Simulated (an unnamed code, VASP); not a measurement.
Ga2Mo: VASP beside the unnamed code

```
Ga Mo
1.0
     0.00000    3.56081    3.56081
     3.56081    0.00000    3.56081
     3.56081    3.56081    0.00000
Ga Mo
4 2
Direct
  0.12500 0.12500 0.12500
  0.62500 0.12500 0.12500
  0.12500 0.12500 0.62500
  0.12500 0.62500 0.12500
  0.50000 0.50000 0.50000
  0.75000 0.75000 0.75000
```

Alike in both runs: functional PBE; k mesh 10 × 10 × 10; occupations gaussian, width 0.1 eV; no spin polarisation.

The unnamed code relaxed the structure, and its values are those at the end. VASP's run is a single point on that final structure, the one shown.

```csv
,VASP,unnamed code
version,VASP 6.6.1,unnamed code
potentials or method,"VASP PAW PBE potentials, release 64 (Ga_d, Mo_sv)","scalar-relativistic, plane waves, PAW"
plane-wave cutoff (eV),520,420
valence electrons in the cell,80,80
```

|  | VASP | unnamed code | unnamed code less VASP |
| --- | --- | --- | --- |
| gap on the k mesh at the Fermi level (eV) | none | none | - |
| pressure (GPa) | 0.4 | 0.0 | -0.37 |

A gap of «none» marks a metal or a gap that the smearing closes.

Run times:

|  | VASP | unnamed code |
| --- | --- | --- |
| wall time | not given | 48 s |
| run on | 1 core | 1 thread |
| processor | Intel Xeon 6975P-C (Granite Rapids) | Intel Xeon at 2.7 GHz |
| launch command | `mpirun -np 1 vasp_std > vasp.out` | `dft run input.yaml --threads 1 --pin off --max-ram 2560MiB --backend cpu --events-out ev --progress --plain --runs-dir out` |

Each time is that of a single run on a host shared with other jobs, which can slow it. The unnamed code's time covers its whole relaxation, of 3 steps. The unnamed code was a development build.
